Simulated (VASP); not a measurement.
# SnO (P4/nmm) in VASP: notebook

SnO is run at these levels: PBEsol; tasks: single point.

Program: VASP 6.6.1. These are calculated values, not measurements. Logs are shortened: lines on timing, memory, paths and dates and some standing lists are left out, and cuts for length are marked.

### Step 1. The cell of the first run

It takes space group P4/nmm (No. 129, tetragonal). Conventional cell: a = 3.700 Å, b = 3.700 Å, c = 4.620 Å, α = 90.00°, β = 90.00°, γ = 90.00°. Sn (site symmetry 4mm) has 4 O at 2.16 Å within 2.9 Å. O (site symmetry -4m2) has 4 Sn at 2.16 Å and 4 O at 2.62 Å within 2.9 Å.

### Step 2. Single point, PBEsol (15.81 Å³/atom)

File INCAR:

```
SYSTEM = SnO
  ALGO = Normal
  EDIFF = 1E-6
  ENCUT = 520
  GGA = PS
  ISIF = 2
  ISMEAR = 0
  LASPH = .TRUE.
  LCHARG = .FALSE.
  LREAL = .FALSE.
  LWAVE = .FALSE.
  NBANDS = 28
  NELM = 80
  PREC = Accurate
  SIGMA = 0.15
```

File KPOINTS:

```
k-points
0
G
  12 12 10
  0 0 0
```

File POSCAR:

```
SnO
1.0
    3.7003422336      0.0000000000      0.0000000000
    0.0000000000      3.7003422336      0.0000000000
    0.0000000000      0.0000000000      4.6197443260
Sn O
2 2
Direct
    0.0000000000      0.5000000000      0.2425296443
    0.5000000000      0.0000000000      0.7574703557
    0.0000000000      0.0000000000      0.0000000000
    0.5000000000      0.5000000000      0.0000000000
```

Potentials or basis: VASP PAW PBE potentials, release 64 (Sn_d, O).

Command:

```console
$ cat potpaw_PBE.64/Sn_d/POTCAR potpaw_PBE.64/O/POTCAR > POTCAR
$ mpirun -np 1 vasp_std > vasp.out
```

OUTCAR:

```text
SYSTEM = SnO
   EDIFF = 1E-6
   ENCUT = 520
   GGA = PS
   ISIF = 2
   ISMEAR = 0
   LASPH = .TRUE.
   LREAL = .FALSE.
   NELM = 80
   PREC = Accurate

 ion  position               nearest neighbor table
   1  0.000  0.500  0.243-   3 2.16   4 2.16   3 2.16   4 2.16   2 3.44   2 3.44   2 3.44   2 3.44
                             2 3.54   2 3.54   2 3.54   2 3.54
   2  0.500  0.000  0.757-   3 2.16   4 2.16   4 2.16   3 2.16   1 3.44   1 3.44   1 3.44   1 3.44
                             1 3.54   1 3.54   1 3.54   1 3.54
   3  0.000  0.000  0.000-   1 2.16   2 2.16   1 2.16   2 2.16
   4  0.500  0.500  0.000-   1 2.16   2 2.16   2 2.16   1 2.16

  LATTYP: Found a simple tetragonal cell.
 ALAT       =     3.7003422336
 C/A-ratio  =     1.2484640702

  Lattice vectors:

 A1 = (   3.7003422336,   0.0000000000,   0.0000000000)
 A2 = (   0.0000000000,   3.7003422336,   0.0000000000)
 A3 = (   0.0000000000,   0.0000000000,   4.6197443260)

Analysis of symmetry for initial positions (statically):
=====================================================================
 Subroutine PRICEL returns:
 Original cell was already a primitive cell.

 Routine SETGRP: Setting up the symmetry group for a
 simple tetragonal supercell.

 Subroutine GETGRP returns: Found 16 space group operations
 (whereof  8 operations were pure point group operations)
 out of a pool of 16 trial point group operations.

The static configuration has the point symmetry D_2d.
 The point group associated with its full space group is D_4h.

Analysis of symmetry for dynamics (positions and initial velocities):
=====================================================================
 Subroutine PRICEL returns:
 Original cell was already a primitive cell.

 Routine SETGRP: Setting up the symmetry group for a
 simple tetragonal supercell.

 Subroutine GETGRP returns: Found 16 space group operations
 (whereof  8 operations were pure point group operations)
 out of a pool of 16 trial point group operations.

The dynamic configuration has the point symmetry D_2d.
 The point group associated with its full space group is D_4h.

 Subroutine INISYM returns: Found 16 space group operations
 (whereof  8 operations are pure point group operations),
 and found     1 'primitive' translations

----------------------------------------------------------------------------------------

                                     Primitive cell

  volume of cell :      63.2560

  direct lattice vectors                    reciprocal lattice vectors
     3.700342234  0.000000000  0.000000000     0.270245274  0.000000000  0.000000000
     0.000000000  3.700342234  0.000000000     0.000000000  0.270245274  0.000000000
     0.000000000  0.000000000  4.619744326     0.000000000  0.000000000  0.216462196

  length of vectors
     3.700342234  3.700342234  4.619744326     0.270245274  0.270245274  0.216462196

  position of ions in fractional coordinates (direct lattice)
     0.000000000  0.500000000  0.242529644
     0.500000000  0.000000000  0.757470356
     0.000000000  0.000000000  0.000000000
     0.500000000  0.500000000  0.000000000

  ion indices of the primitive-cell ions
   primitive index   ion index
                 1           1
                 2           2
                 3           3
                 4           4

----------------------------------------------------------------------------------------

 KPOINTS: k-points

Automatic generation of k-mesh.
 Grid dimensions read from file:
 generate k-points for:   12   12   10

 Generating k-lattice:

  Cartesian coordinates                     Fractional coordinates (reciprocal lattice)
     0.022520439  0.000000000  0.000000000     0.083333333  0.000000000  0.000000000
     0.000000000  0.022520439  0.000000000     0.000000000  0.083333333  0.000000000
     0.000000000  0.000000000  0.021646220     0.000000000  0.000000000  0.100000000

  Length of vectors
     0.022520439  0.022520439  0.021646220

  Shift w.r.t. Gamma in fractional coordinates (k-lattice)
     0.000000000  0.000000000  0.000000000

 Subroutine IBZKPT returns following result:
 ===========================================

 Found    168 irreducible k-points:

 Following reciprocal coordinates:
            Coordinates               Weight
  0.000000  0.000000  0.000000      1.000000
  0.083333  0.000000  0.000000      4.000000
  0.166667  0.000000  0.000000      4.000000
  0.250000  0.000000  0.000000      4.000000
  0.333333  0.000000  0.000000      4.000000
  0.416667  0.000000  0.000000      4.000000
[... 16 lines left out ...]
  0.333333  0.333333  0.000000      4.000000
  0.416667  0.333333  0.000000      8.000000
 [... further k-points ...]
   k-points           NKPTS =    168   k-points in BZ     NKDIM =    168   number of bands    NBANDS=     28
   number of dos      NEDOS =    301   number of ions     NIONS =      4
   total plane-waves  NPLWV =  28224
   dimension x,y,z NGX =    28 NGY =   28 NGZ =   36
   dimension x,y,z NGXF=    56 NGYF=   56 NGZF=   72
   ions per type =               2   2
   NGX,Y,Z   is equivalent  to a cutoff of  12.58, 12.58, 12.95 a.u.
   NGXF,Y,Z  is equivalent  to a cutoff of  25.16, 25.16, 25.91 a.u.
 SYSTEM =  SnO
   PREC   = accura    normal or accurate (medium, high low for compatibility)
   ISTART =      0    job   : 0-new  1-cont  2-samecut
   ICHARG =      2    charge: 1-file 2-atom 10-const
   ISPIN  =      1    spin polarized calculation?
   LNONCOLLINEAR =      F non collinear calculations
   LSORBIT =      F    spin-orbit coupling
   LASPH  =      T    aspherical Exc in radial PAW
   ENCUT  =  520.0 eV  38.22 Ry    6.18 a.u.   6.88  6.88  8.59*2*pi/ulx,y,z
   NELM   =     80;   NELMIN=  2; NELMDL= -5     # of ELM steps
   EDIFF  = 0.1E-05   stopping-criterion for ELM
   LREAL  =      F    real-space projection
   EDIFFG = 0.1E-04   stopping-criterion for IOM
   NSW    =      0    number of steps for IOM
   IBRION =     -1    ionic relax: 0-MD 1-quasi-New 2-CG
   NFREE  =      0    steps in history (QN), initial steepest desc. (CG)
   ISIF   =      2    stress and relaxation
   ISYM   =      2    0-nonsym 1-usesym 2-fastsym
   POTIM  = 0.5000    time-step for ionic-motion
   TEBEG  =    0.0;   TEEND  =   0.0 temperature during run
   PSTRESS=    0.0 pullay stress
   NELECT =      40.0000    total number of electrons
   NUPDOWN=      -1.0000    fix difference up-down
   EMIN   =  10.00;   EMAX   =-10.00  energy-range for DOS
   EFERMI =   0.00;   METHOD = LEGACY
   ISMEAR =     0;   SIGMA  =   0.15  broadening in eV -4-tet -1-fermi 0-gaus
   EFERMI_NEDOS =   21; number of points for ismear=-14 and -15
   IALGO  =     38    algorithm
   IMIX   =      4    mixing-type and parameters
     AMIX     =   0.40;   BMIX     =  1.00
     AMIX_MAG =   1.60;   BMIX_MAG =  1.00
  volume/ion in A,a.u.               =      15.81       106.72
  Fermi-wavevector in a.u.,A,eV,Ry     =   1.405166  2.655378 26.864582  1.974491
  Thomas-Fermi vector in A             =   2.527654
   LORBIT       =      0    0 simple, 1 ext, 2 COOP (PROOUT), +10 PAW based schemes
   GGA     = PS    functional components
   LHFCALC =     F    Hartree Fock is set to
   AEXX    =    0.0000 exact exchange contribution
   IVDW    =     0    specifies the selected vdW correction
   LEPSILON=     F    determine dielectric tensor
   LRPA    =     F    only Hartree local field effects (RPA)
 non-spin polarized calculation
 Gauss-broadening in eV      SIGMA  =   0.15
  energy-cutoff  :      520.00
  volume of cell :       63.26
 maximum number of plane-waves:      1720
 NGX is ok and might be reduce to    28

 number of electron      40.0000011 magnetization

 Free energy of the ion-electron system (eV)
  ---------------------------------------------------
  ext. energy  EPLUGINS =         0.00000000
  ---------------------------------------------------
  free energy    TOTEN  =       -24.04253829 eV

  energy without entropy =      -24.03818592  energy(sigma->0) =      -24.04036210

 E-fermi :   8.5658     XC(G=0): -11.0295

 val. band max:        8.5618575107   @ k =   0.0000   0.0000   0.0000
 cond. band min:       8.5674021712   @ k =   0.5000   0.4167   0.0000
 fundamental gap:      0.0055446605
 Fermi energy:         8.5658420684

 k-point     1 :       0.0000    0.0000    0.0000
  band No.  band energies     occupation
      1     -13.9266      2.00000
      2     -13.2826      2.00000
      3     -13.2826      2.00000
      4     -13.2612      2.00000
      5     -13.2070      2.00000
      6     -13.1914      2.00000
[... 20 lines left out ...]
     27      15.1942      0.00000
     28      15.3684      0.00000

 k-point     2 :       0.0833    0.0000    0.0000
  band No.  band energies     occupation
      1     -13.9230      2.00000
      2     -13.2804      2.00000
      3     -13.2797      2.00000
      4     -13.2740      2.00000
      5     -13.2461      2.00000
      6     -13.2030      2.00000
[... 20 lines left out ...]
     27      15.2924      0.00000
     28      16.1087      0.00000

 k-point     3 :       0.1667    0.0000    0.0000
  band No.  band energies     occupation
      1     -13.9127      2.00000
      2     -13.4059      2.00000
      3     -13.2739      2.00000
      4     -13.2716      2.00000
      5     -13.2388      2.00000
      6     -13.1947      2.00000
[... 20 lines left out ...]
     27      15.4385      0.00000
     28      17.5462      0.00000

 k-point     4 :       0.2500    0.0000    0.0000
  band No.  band energies     occupation
      1     -13.8965      2.00000
      2     -13.5367      2.00000
      3     -13.2631      2.00000
      4     -13.2590      2.00000
      5     -13.2240      2.00000
      6     -13.1980      2.00000
[... 20 lines left out ...]
     27      15.6839      0.00000
     28      19.0247      0.00000

 k-point     5 :       0.3333    0.0000    0.0000
  band No.  band energies     occupation
      1     -13.8739      2.00000
      2     -13.6463      2.00000
      3     -13.2493      2.00000
      4     -13.2437      2.00000
      5     -13.2147      2.00000
      6     -13.2019      2.00000
[... 20 lines left out ...]
     27      16.0095      0.00000
     28      18.6842      0.00000

 k-point     6 :       0.4167    0.0000    0.0000
  band No.  band energies     occupation
      1     -13.8420      2.00000
      2     -13.7324      2.00000
      3     -13.2347      2.00000
      4     -13.2282      2.00000
      5     -13.2145      2.00000
      6     -13.2070      2.00000
[... 463 lines left out ...]
      5     -13.2096      2.00000
      6     -13.2066      2.00000
[... 20 lines left out ...]
     27      16.3118      0.00000
     28      17.1451      0.00000

 k-point    22 :       0.5000    0.2500    0.0000
  band No.  band energies     occupation
      1     -13.8451      2.00000
      2     -13.8451      2.00000
      3     -13.2156      2.00000
      4     -13.2156      2.00000
      5     -13.2114      2.00000
      6     -13.2114      2.00000
[... 20 lines left out ...]
     27      16.7051      0.00000
     28      16.7051      0.00000

 k-point    23 :       0.3333    0.3333    0.0000
  band No.  band energies     occupation
      1     -13.8879      2.00000
      2     -13.7995      2.00000
      3     -13.2311      2.00000
      4     -13.2148      2.00000
      5     -13.2123      2.00000
      6     -13.1949      2.00000
[... 20 lines left out ...]
     27      15.9822      0.00000
     28      17.2355      0.00000

 k-point    24 :       0.4167    0.3333    0.0000
  band No.  band energies     occupation
      1     -13.8851      2.00000
      2     -13.8420      2.00000
      3     -13.2195      2.00000
      4     -13.2176      2.00000
      5     -13.2103      2.00000
      6     -13.1894      2.00000
[... 20 lines left out ...]
     27      16.2041      0.00000
     28      16.8435      0.00000

 [... further k-points ...]

------------------------ aborting loop because EDIFF is reached ----------------------------------------

  FORCE on cell =-STRESS in cart. coord.  units (eV):
  Direction    XX          YY          ZZ          XY          YZ          ZX
  --------------------------------------------------------------------------------------
  -------------------------------------------------------------------------------------
  Total        4.2814933      4.2814933      3.4269556      0.0000000     -0.0000000      0.0000000
  in kB      108.4436490    108.4436490     86.7995211      0.0000000     -0.0000000      0.0000000
  external PRESSURE =     101.2289397 kB  Pullay stress =       0.0000000 kB

 VOLUME and BASIS-vectors are now :
 -----------------------------------------------------------------------------
  energy-cutoff  :      520.00
  volume of cell :       63.26
      direct lattice vectors                 reciprocal lattice vectors
     3.700342234  0.000000000  0.000000000     0.270245274  0.000000000  0.000000000
     0.000000000  3.700342234  0.000000000     0.000000000  0.270245274  0.000000000
     0.000000000  0.000000000  4.619744326     0.000000000  0.000000000  0.216462196

 POSITION                                       TOTAL-FORCE (eV/Angst)
 -----------------------------------------------------------------------------------
      0.00000      1.85017      1.12042         0.000000      0.000000      1.411517
      1.85017      0.00000      3.49932        -0.000000      0.000000     -1.411517
      0.00000      0.00000      0.00000         0.000000     -0.000000      0.000000
      1.85017      1.85017      0.00000         0.000000      0.000000      0.000000
 -----------------------------------------------------------------------------------
    total drift:                                0.000000      0.000000      0.000000

  FREE ENERGIE OF THE ION-ELECTRON SYSTEM (eV)
  ---------------------------------------------------
  free  energy   TOTEN  =       -24.0425382850 eV

  energy  without entropy=      -24.0381859196  energy(sigma->0) =      -24.04036210
```

Wall time 2.6 min (1 thread of Intel Xeon 6975P-C (Granite Rapids), shared host); peak memory 0.35 GiB.

Results:

```
Free energy            : -24.0425 eV
Pressure               : 10.1 GPa
Largest force          : 1.412 eV/Å
Band gap on the k mesh : zero (bands 20 and 21 overlap by 0.43 eV)
```

Forces in eV/Å, atoms in the order of the input:
```
Sn   0.000  0.000  1.412
Sn   0.000  0.000 -1.412
O    0.000  0.000  0.000
O    0.000  0.000  0.000
```

Caveat: the cell stands under pressure; semilocal functionals underestimate gaps, and a narrow one can read as zero; the PAW data sets were made with another functional, which shifts forces and pressure a little; spin-orbit coupling is left out, which moves the levels of the heavy elements.

[end of part 1 of 3]

The gap in the log of VASP goes by the Fermi energy; the results here count the filled bands.